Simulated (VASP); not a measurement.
# SiO2 (Cmc2_1) in VASP: a series of runs

The runs below take SiO2 through single point, relaxation of cell and atoms, with PBE.

Program: VASP 6.6.1. These are calculated values, not measurements. Logs are shortened: lines on timing, memory, paths and dates and some standing lists are left out, and cuts for length are marked.

## Step 1: The cell of the first run

Symmetry: Cmc2_1, No. 36, orthorhombic system. The conventional cell has a = 4.607 Å, b = 4.932 Å, c = 4.395 Å, α = 90.00°, β = 90.00°, γ = 90.00°. Within 2.4 Å of Si (site symmetry m) lie 6 O at 1.80 to 1.95 Å. Within 2.4 Å of O (site symmetry 1) lie 3 Si at 1.80 to 1.95 Å and 1 O at 2.19 Å.

## Step 2: Single point, PBE

File INCAR:

```
PREC = Accurate
ENCUT = 520
EDIFF = 1E-6
ISMEAR = 0
SIGMA = 0.02
LREAL = False
LASPH = True
NELM = 60
ALGO = Normal
ISIF = 2
LWAVE = False
LCHARG = False
GGA = PE
NBANDS = 25
```

File KPOINTS:

```
Automatic mesh
0
Gamma
  8 8 6
```

File POSCAR:

```
SiO2
1.0
    2.3035895684     -2.4657809962      0.0000000000
    2.3035895684      2.4657809962      0.0000000000
    0.0000000000      0.0000000000      4.3946576275
Si O
2 4
Direct
    0.3274124150      0.6725875850      0.2112906230
    0.6725875850      0.3274124150      0.7112906230
    0.1504815484      0.3734577482      0.8944128035
    0.8495184516      0.6265422518      0.3944128035
    0.3734577482      0.1504815484      0.3944128035
    0.6265422518      0.8495184516      0.8944128035
```

Potentials or basis: VASP PAW PBE potentials, release 64 (Si, O).

Command:

```sh
> cat potpaw_PBE.64/Si/POTCAR potpaw_PBE.64/O/POTCAR > POTCAR
> mpirun -np 1 vasp_std > vasp.out
```

OUTCAR:

```text
PREC = Accurate
   ENCUT = 520
   EDIFF = 1E-6
   ISMEAR = 0
   LREAL = False
   LASPH = True
   NELM = 60
   ISIF = 2
   GGA = PE

 ion  position               nearest neighbor table
   1  0.327  0.673  0.211-   3 1.80   6 1.80   5 1.80   4 1.80   4 1.95   5 1.95   2 2.78   2 2.78

   2  0.673  0.327  0.711-   4 1.80   5 1.80   3 1.80   6 1.80   6 1.95   3 1.95   1 2.78   1 2.78

   3  0.150  0.373  0.894-   1 1.80   2 1.80   2 1.95
   4  0.850  0.627  0.394-   2 1.80   1 1.80   1 1.95
   5  0.373  0.150  0.394-   2 1.80   1 1.80   1 1.95
   6  0.627  0.850  0.894-   1 1.80   2 1.80   2 1.95

  LATTYP: Found a base centered orthorhombic cell.
 ALAT       =     4.6071791368
 B/A-ratio  =     1.0704081274
 C/A-ratio  =     0.9538716636

  Lattice vectors:

 A1 = (   2.3035895684,  -2.4657809962,   0.0000000000)
 A2 = (   2.3035895684,   2.4657809962,   0.0000000000)
 A3 = (   0.0000000000,   0.0000000000,   4.3946576275)

Analysis of symmetry for initial positions (statically):
=====================================================================
 Subroutine PRICEL returns:
 Original cell was already a primitive cell.

 Routine SETGRP: Setting up the symmetry group for a
 base centered orthorhombic supercell.

 Subroutine GETGRP returns: Found  4 space group operations
 (whereof  2 operations were pure point group operations)
 out of a pool of  8 trial point group operations.

The static configuration has the point symmetry C_1h.
 The point group associated with its full space group is C_2v.

Analysis of symmetry for dynamics (positions and initial velocities):
=====================================================================
 Subroutine PRICEL returns:
 Original cell was already a primitive cell.

 Routine SETGRP: Setting up the symmetry group for a
 base centered orthorhombic supercell.

 Subroutine GETGRP returns: Found  4 space group operations
 (whereof  2 operations were pure point group operations)
 out of a pool of  8 trial point group operations.

The dynamic configuration has the point symmetry C_1h.
 The point group associated with its full space group is C_2v.

 Subroutine INISYM returns: Found  4 space group operations
 (whereof  2 operations are pure point group operations),
 and found     1 'primitive' translations

----------------------------------------------------------------------------------------

                                     Primitive cell

  volume of cell :      49.9246

  direct lattice vectors                    reciprocal lattice vectors
     2.303589568 -2.465780996  0.000000000     0.217052554 -0.202775510  0.000000000
     2.303589568  2.465780996  0.000000000     0.217052554  0.202775510  0.000000000
     0.000000000  0.000000000  4.394657627     0.000000000  0.000000000  0.227549012

  length of vectors
     3.374403773  3.374403773  4.394657627     0.297034878  0.297034878  0.227549012

  position of ions in fractional coordinates (direct lattice)
     0.327412415  0.672587585  0.211290623
     0.672587585  0.327412415  0.711290623
     0.150481548  0.373457748  0.894412804
     0.849518452  0.626542252  0.394412804
     0.373457748  0.150481548  0.394412804
     0.626542252  0.849518452  0.894412804

  ion indices of the primitive-cell ions
   primitive index   ion index
                 1           1
                 2           2
                 3           3
                 4           4
                 5           5
                 6           6

----------------------------------------------------------------------------------------

 KPOINTS: Automatic mesh

Automatic generation of k-mesh.
 Grid dimensions read from file:
 generate k-points for:    8    8    6

 Generating k-lattice:

  Cartesian coordinates                     Fractional coordinates (reciprocal lattice)
     0.027131569 -0.025346939  0.000000000     0.125000000 -0.000000000  0.000000000
     0.027131569  0.025346939  0.000000000    -0.000000000  0.125000000  0.000000000
     0.000000000  0.000000000  0.037924835     0.000000000  0.000000000  0.166666667

  Length of vectors
     0.037129360  0.037129360  0.037924835

  Shift w.r.t. Gamma in fractional coordinates (k-lattice)
     0.000000000  0.000000000  0.000000000

 Subroutine IBZKPT returns following result:
 ===========================================

 Found     84 irreducible k-points:

 Following reciprocal coordinates:
            Coordinates               Weight
  0.000000  0.000000  0.000000      1.000000
  0.125000  0.000000  0.000000      4.000000
  0.250000  0.000000  0.000000      4.000000
  0.375000  0.000000  0.000000      4.000000
  0.500000  0.000000  0.000000      2.000000
  0.125000  0.125000  0.000000      2.000000
[... 16 lines left out ...]
  0.125000  0.000000  0.166667      8.000000
  0.250000  0.000000  0.166667      8.000000
 [... further k-points ...]
   k-points           NKPTS =     84   k-points in BZ     NKDIM =     84   number of bands    NBANDS=     25
   number of dos      NEDOS =    301   number of ions     NIONS =      6
   total plane-waves  NPLWV =  28224
   dimension x,y,z NGX =    28 NGY =   28 NGZ =   36
   dimension x,y,z NGXF=    56 NGYF=   56 NGZF=   72
   ions per type =               2   4
   NGX,Y,Z   is equivalent  to a cutoff of  13.79, 13.79, 13.62 a.u.
   NGXF,Y,Z  is equivalent  to a cutoff of  27.59, 27.59, 27.24 a.u.
 SYSTEM =  unknown system
   PREC   = accura    normal or accurate (medium, high low for compatibility)
   ISTART =      0    job   : 0-new  1-cont  2-samecut
   ICHARG =      2    charge: 1-file 2-atom 10-const
   ISPIN  =      1    spin polarized calculation?
   LNONCOLLINEAR =      F non collinear calculations
   LSORBIT =      F    spin-orbit coupling
   LASPH  =      T    aspherical Exc in radial PAW
   ENCUT  =  520.0 eV  38.22 Ry    6.18 a.u.   6.27  6.27  8.17*2*pi/ulx,y,z
   NELM   =     60;   NELMIN=  2; NELMDL= -5     # of ELM steps
   EDIFF  = 0.1E-05   stopping-criterion for ELM
   LREAL  =      F    real-space projection
   EDIFFG = 0.1E-04   stopping-criterion for IOM
   NSW    =      0    number of steps for IOM
   IBRION =     -1    ionic relax: 0-MD 1-quasi-New 2-CG
   NFREE  =      0    steps in history (QN), initial steepest desc. (CG)
   ISIF   =      2    stress and relaxation
   ISYM   =      2    0-nonsym 1-usesym 2-fastsym
   POTIM  = 0.5000    time-step for ionic-motion
   TEBEG  =    0.0;   TEEND  =   0.0 temperature during run
   PSTRESS=    0.0 pullay stress
   NELECT =      32.0000    total number of electrons
   NUPDOWN=      -1.0000    fix difference up-down
   EMIN   =  10.00;   EMAX   =-10.00  energy-range for DOS
   EFERMI =   0.00;   METHOD = LEGACY
   ISMEAR =     0;   SIGMA  =   0.02  broadening in eV -4-tet -1-fermi 0-gaus
   EFERMI_NEDOS =   21; number of points for ismear=-14 and -15
   IALGO  =     38    algorithm
   IMIX   =      4    mixing-type and parameters
     AMIX     =   0.40;   BMIX     =  1.00
     AMIX_MAG =   1.60;   BMIX_MAG =  1.00
  volume/ion in A,a.u.               =       8.32        56.15
  Fermi-wavevector in a.u.,A,eV,Ry     =   1.411519  2.667383 27.108041  1.992385
  Thomas-Fermi vector in A             =   2.533362
   LORBIT       =      0    0 simple, 1 ext, 2 COOP (PROOUT), +10 PAW based schemes
   GGA     = PE    functional components
   LHFCALC =     F    Hartree Fock is set to
   AEXX    =    0.0000 exact exchange contribution
   IVDW    =     0    specifies the selected vdW correction
   LEPSILON=     F    determine dielectric tensor
   LRPA    =     F    only Hartree local field effects (RPA)
 non-spin polarized calculation
 Gauss-broadening in eV      SIGMA  =   0.02
  energy-cutoff  :      520.00
  volume of cell :       49.92
 maximum number of plane-waves:      1369
 NGX is ok and might be reduce to    28
   NGX = 13   NGY = 13   NGZ = 17

 number of electron      32.0000008 magnetization

 Free energy of the ion-electron system (eV)
  ---------------------------------------------------
  ext. energy  EPLUGINS =         0.00000000
  ---------------------------------------------------
  free energy    TOTEN  =       -42.08176062 eV

  energy without entropy =      -42.08176062  energy(sigma->0) =      -42.08176062

 E-fermi :   8.5301     XC(G=0): -11.9468

 val. band max:        8.3566463995   @ k =   0.5000   0.5000   0.0000
 cond. band min:      10.1060848832   @ k =   0.0000   0.0000   0.0000
 fundamental gap:      1.7494384837
 Fermi energy:         8.5300805059

 k-point     1 :       0.0000    0.0000    0.0000
  band No.  band energies     occupation
      1     -14.2158      2.00000
      2     -11.5833      2.00000
      3      -9.4925      2.00000
      4      -9.2944      2.00000
      5      -2.6514      2.00000
      6      -0.1045      2.00000
[... 17 lines left out ...]
     24      21.0679      0.00000
     25      21.0803      0.00000

 k-point     2 :       0.1250    0.0000    0.0000
  band No.  band energies     occupation
      1     -14.0908      2.00000
      2     -11.4991      2.00000
      3      -9.8193      2.00000
      4      -9.2702      2.00000
      5      -2.5137      2.00000
      6      -0.0222      2.00000
[... 17 lines left out ...]
     24      21.1110      0.00000
     25      21.3467      0.00000

 k-point     3 :       0.2500    0.0000    0.0000
  band No.  band energies     occupation
      1     -13.7282      2.00000
      2     -11.2690      2.00000
      3     -10.4682      2.00000
      4      -9.4372      2.00000
      5      -2.1051      2.00000
      6       0.2098      2.00000
[... 17 lines left out ...]
     24      21.1903      0.00000
     25      21.7515      0.00000

 k-point     4 :       0.3750    0.0000    0.0000
  band No.  band energies     occupation
      1     -13.1787      2.00000
      2     -11.3449      2.00000
      3     -10.8331      2.00000
      4      -9.7653      2.00000
      5      -1.4602      2.00000
      6       0.2699      2.00000
[... 17 lines left out ...]
     24      21.2862      0.00000
     25      21.9853      0.00000

 k-point     5 :       0.5000    0.0000    0.0000
  band No.  band energies     occupation
      1     -12.7409      2.00000
      2     -11.8464      2.00000
      3     -10.6085      2.00000
      4     -10.0159      2.00000
      5      -0.8664      2.00000
      6      -0.2487      2.00000
[... 17 lines left out ...]
     24      21.3394      0.00000
     25      22.0939      0.00000

 k-point     6 :       0.1250    0.1250    0.0000
  band No.  band energies     occupation
      1     -13.9470      2.00000
      2     -11.3712      2.00000
      3      -9.8679      2.00000
      4      -9.6683      2.00000
      5      -2.2355      2.00000
      6       0.5247      2.00000
[... 17 lines left out ...]
     24      21.2194      0.00000
     25      21.9497      0.00000
[... 393 lines left out ...]
 k-point    21 :       0.5000    0.5000    0.0000
  band No.  band energies     occupation
      1     -11.7149      2.00000
      2     -11.5087      2.00000
      3     -11.4134      2.00000
      4      -9.4806      2.00000
      5      -3.4113      2.00000
      6      -1.8142      2.00000
[... 17 lines left out ...]
     24      20.0764      0.00000
     25      21.8223      0.00000

 k-point    22 :       0.0000    0.0000    0.1667
  band No.  band energies     occupation
      1     -14.0854      2.00000
      2     -11.8366      2.00000
      3      -9.4716      2.00000
      4      -9.2995      2.00000
      5      -2.2420      2.00000
      6      -0.0896      2.00000
[... 17 lines left out ...]
     24      20.9557      0.00000
     25      20.9976      0.00000

 k-point    23 :       0.1250    0.0000    0.1667
  band No.  band energies     occupation
      1     -13.9617      2.00000
      2     -11.7465      2.00000
      3      -9.7776      2.00000
      4      -9.3006      2.00000
      5      -2.1207      2.00000
      6       0.0069      2.00000
[... 17 lines left out ...]
     24      20.8425      0.00000
     25      21.2839      0.00000

 k-point    24 :       0.2500    0.0000    0.1667
  band No.  band energies     occupation
      1     -13.6032      2.00000
      2     -11.4962      2.00000
      3     -10.4042      2.00000
      4      -9.5084      2.00000
      5      -1.7609      2.00000
      6       0.2525      2.00000
[... 17 lines left out ...]
     24      21.1029      0.00000
     25      21.7235      0.00000

 [... further k-points ...]
[... 5 lines left out ...]
  --------------------------------------------------------------------------------------
  -------------------------------------------------------------------------------------
  Total        0.0779025      0.0157616      0.1093171      0.0000000      0.0000000      0.0000000
  in kB        2.5000434      0.5058217      3.5081980      0.0000000      0.0000000      0.0000000
  external PRESSURE =       2.1713544 kB  Pullay stress =       0.0000000 kB

 VOLUME and BASIS-vectors are now :
 -----------------------------------------------------------------------------
  energy-cutoff  :      520.00
  volume of cell :       49.92
      direct lattice vectors                 reciprocal lattice vectors
     2.303589568 -2.465780996  0.000000000     0.217052554 -0.202775510  0.000000000
     2.303589568  2.465780996  0.000000000     0.217052554  0.202775510  0.000000000
     0.000000000  0.000000000  4.394657627     0.000000000  0.000000000  0.227549012

 POSITION                                       TOTAL-FORCE (eV/Angst)
 -----------------------------------------------------------------------------------
      2.30359      0.85113      0.92855        -0.000000      0.012113      0.018259
      2.30359     -0.85113      3.12588        -0.000000     -0.012113      0.018259
      1.20694      0.54981      3.93064         0.006599     -0.002367     -0.009129
      3.40024     -0.54981      1.73331        -0.006599      0.002367     -0.009129
      1.20694     -0.54981      1.73331         0.006599      0.002367     -0.009129
      3.40024      0.54981      3.93064        -0.006599     -0.002367     -0.009129
 -----------------------------------------------------------------------------------
    total drift:                                0.000000      0.000000      0.000473

  FREE ENERGIE OF THE ION-ELECTRON SYSTEM (eV)
  ---------------------------------------------------
  free  energy   TOTEN  =       -42.0817606190 eV

  energy  without entropy=      -42.0817606190  energy(sigma->0) =      -42.08176062
```

It took 74 s on 1 thread of Intel Xeon Platinum 8375C at 2.90GHz (Ice Lake), shared host; peak memory 0.21 GiB.

What came out:

```
Free energy            : -42.0818 eV
Pressure               : 0.2 GPa
Largest force          : 0.022 eV/Å
Band gap on the k mesh : 1.75 eV, indirect (least direct gap 2.49 eV)
```

Forces in eV/Å, atoms in the order of the input:
```
Si   0.000  0.012  0.018
Si   0.000 -0.012  0.018
O    0.007 -0.002 -0.009
O   -0.007  0.002 -0.009
O    0.007  0.002 -0.009
O   -0.007 -0.002 -0.009
```

Levels at points of the mesh, in eV from the valence-band top:
| k point | band 13 | band 14 | band 15 | band 16 | band 17 | band 18 | band 19 | band 20 |
| --- | --- | --- | --- | --- | --- | --- | --- | --- |
| (0.00, 0.00, 0.00) | -2.01 | -1.94 | -1.14 | -0.74 | 1.75 | 2.78 | 4.66 | 5.83 |
| (0.50, 0.00, 0.00) | -3.69 | -2.77 | -2.22 | -1.92 | 5.83 | 6.40 | 6.95 | 7.09 |
| (0.50, 0.50, 0.00) | -1.78 | -1.76 | -0.10 | 0.00 | 2.91 | 7.63 | 8.22 | 8.79 |
| (0.00, 0.00, 0.50) | -2.46 | -2.46 | -0.83 | -0.83 | 2.21 | 2.21 | 5.96 | 5.96 |
| (0.50, 0.00, 0.50) | -3.01 | -3.01 | -2.51 | -2.51 | 6.09 | 6.09 | 6.79 | 6.79 |
| (0.50, 0.50, 0.50) | -2.19 | -2.19 | -0.21 | -0.21 | 4.39 | 4.39 | 7.80 | 7.80 |

(Part 1 of 2 ends here.)
